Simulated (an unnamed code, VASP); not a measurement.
SiBr5: VASP beside the unnamed code

```xyz
6
Lattice="5.2596 0.0000 0.0000 -2.6298 4.5550 0.0000 0.0000 0.0000 7.2162" Properties=species:S:1:pos:R:3 pbc="T T T"
Si    0.0000    0.0000    3.6081
Br   -1.7660    3.0589    0.0000
Br    3.5321    0.0000    0.0000
Br    0.8638    1.4961    0.0000
Br    2.6298    1.5183    3.6081
Br    0.0000    3.0366    3.6081
```

Change from the starting cell: species swapped into the CaMg5 type (P-62m, No. 189).

Alike in both runs: functional PBE; k mesh 6 × 6 × 4; occupations gaussian, width 0.1 eV; no spin polarisation.

The unnamed code relaxed the structure, and its values are those at the end. VASP's run is a single point on that final structure, the one shown.

|  | VASP | unnamed code |
| --- | --- | --- |
| version | VASP 6.6.1 | unnamed code |
| potentials or method | VASP PAW PBE potentials, release 64 (Si, Br) | scalar-relativistic, plane waves, PAW |
| plane-wave cutoff (eV) | 520 | 420 |
| valence electrons in the cell | 39 | 39 |

```csv
,VASP,unnamed code,unnamed code less VASP
gap on the k mesh at the Fermi level (eV),none,none,-
pressure (GPa),0.0,0.0,-0.01
rms of the force components (eV/Å),0.007,0.006,-0.0002
```

A gap of «none» marks a metal or a gap that the smearing closes. The functional is the same, so the differences come from potentials, cutoffs and numerics.

Run times:

- unnamed code: 79 s of wall time on 1 thread of an Intel Xeon at 2.5 GHz (Skylake/Cascade Lake), started by `dft run input.yaml --threads 1 --pin off --max-ram 2560MiB --backend cpu --events-out ev --progress --plain --runs-dir out`.

Each run was timed once on a host shared with other jobs, which can slow it. The unnamed code's time covers its whole relaxation, of 5 steps. The unnamed code was a development build.
